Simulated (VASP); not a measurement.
Set up this calculation in VASP 6.6.1, as the native input.

| Property | Result |
| --- | --- |
| Task | single point |
| Functional | PBE |
| Potentials or basis | VASP PAW PBE potentials, release 64 (Ca_sv, B) |
| Cutoff | 500 eV |
| k mesh | 10 × 10 × 10 |
| Occupations | fermi-dirac, width 0.1 eV |
| Spin | no spin polarisation |
| Dipole correction | no |
| Further INCAR settings | ALGO = Normal; EDIFF = 1e-06; NBANDS = 25 |

The structure of CaB2 lies in POSCAR:

```
CaB2
1.0
    0.0000000000      3.5100720000      0.0000000000
    3.5100720000      0.0000000000      0.0000000000
    1.7550360000      1.7550360000     -6.0759760000
Ca B
2 4
Direct
    0.0000000000      0.0000000000      0.0000000000
    0.7500000000      0.2500000000      0.5000000000
    0.4170000000      0.4170000000      0.1660000000
    0.1670000000      0.6670000000      0.6660000000
    0.3330000000      0.8330000000      0.3340000000
    0.5830000000      0.5830000000      0.8340000000
```

The input as run:

INCAR

```
SYSTEM = CaB2
ALGO = Normal
EDIFF = 1E-6
ENCUT = 500
GGA = PE
GGA_COMPAT = .FALSE.
ISIF = 2
ISMEAR = -1
LASPH = .TRUE.
LCHARG = .FALSE.
LREAL = .FALSE.
LWAVE = .FALSE.
NBANDS = 25
NELM = 120
PREC = Accurate
SIGMA = 0.1
```

KPOINTS

```
k-points
0
G
  10 10 10
  0 0 0
```

Potentials or basis: VASP PAW PBE potentials, release 64 (Ca_sv, B).

Run with:

```console
$ cat potpaw_PBE.64/Ca_sv/POTCAR potpaw_PBE.64/B/POTCAR > POTCAR
$ mpirun -np 1 vasp_std > vasp.out
```

Results of the run:

```json
{
 "Pressure": "-2.6 GPa",
 "Largest force": "0.387 eV/Å",
 "Band gap on the k mesh": "zero (bands 16 and 17 overlap by 1.35 eV)"
}
```

Caveat: the stress differs along the axes, from -11 to 2 GPa.

Run time: 2.4 min on 1 thread of Intel(R) Xeon(R) Processor (Emerald Rapids), with other jobs on the host, peak memory 0.29 GiB.
